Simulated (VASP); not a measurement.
A run of VASP 6.6.1:

File INCAR:

```
PREC = Accurate ; ENCUT = 600
EDIFF = 1E-6 ; ISMEAR = -1
SIGMA = 0.1 ; LREAL = False
LASPH = True ; NELM = 80
ALGO = Normal ; ISIF = 3
LWAVE = False ; LCHARG = False
GGA = PS ; IBRION = 2
NSW = 100 ; EDIFFG = -0.002
```

Contents of KPOINTS:

```
regular mesh
0
Gamma
  20 20 12
```

The input POSCAR:

```
Re
1.0
    2.7608000000      0.0000000000      0.0000000000
   -1.3804000000      2.3909229348      0.0000000000
    0.0000000000      0.0000000000      4.4582000000
Re
2
Direct
    0.3333333333      0.6666666667      0.2500000000
    0.6666666667      0.3333333333      0.7500000000
```

Potentials or basis: VASP PAW PBE potentials, release 64 (Re).

Run with:

```console
$ cat potpaw_PBE.64/Re/POTCAR > POTCAR
$ mpirun -np 1 vasp_std > vasp.out
```

Hardware: 1 thread of Intel(R) Xeon(R) Platinum 8259CL CPU @ 2.50GHz (Skylake/Cascade Lake) (shared host).

Problem. How long does it take, and how much memory?

Solution. Run time: 6 min on 1 thread of Intel(R) Xeon(R) Platinum 8259CL CPU @ 2.50GHz (Skylake/Cascade Lake) (shared host), peak memory 0.27 GiB. Counts: scf iterations 53, k points 308, ion steps 11.
